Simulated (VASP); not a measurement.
The system is CaS.

```
Ca S
1.0
     0.00000    2.84300    2.84300
     2.84300    0.00000    2.84300
     2.84300    2.84300    0.00000
Ca S
1 1
Direct
  0.00000 0.00000 0.00000
  0.50000 0.50000 0.50000
```

Base run:

| Property | Result |
| --- | --- |
| Program | VASP 6.6.1 |
| Functional | PBE |
| Potentials or basis | VASP PAW PBE potentials, release 64 (Ca_sv, S) |
| Cutoff | 500 eV |
| k mesh | 7 × 7 × 7 |
| Occupations | methfessel-paxton, width 0.01 eV |
| Spin | no spin polarisation |

Its results: band gap on the k mesh 2.41 eV (least direct gap 3.20 eV); pressure 1.0 GPa.

The run is repeated on the same cell with these changes: functional from PBE to r2SCAN; cutoff from 500 eV to 550 eV; occupations from methfessel-paxton, width 0.01 eV to gaussian, width 0.05 eV. What comes out?

Band gap on the k mesh 2.86 eV (least direct gap 3.67 eV); pressure 0.6 GPa.

Caveats: an odd mesh through Γ misses points on the zone boundary, where band edges can lie; the PAW data sets were made with another functional, which shifts forces and pressure a little (at least some runs).

Wall times with 2 atoms in the input: PBE single point, 28 s; r2SCAN single point, 1.9 min. They ran on one MPI rank of Intel Xeon 8259CL. Launch command: `mpirun -np 1 vasp_std > vasp.out`. This isn't a like-for-like benchmark. The hosts were shared with other jobs.
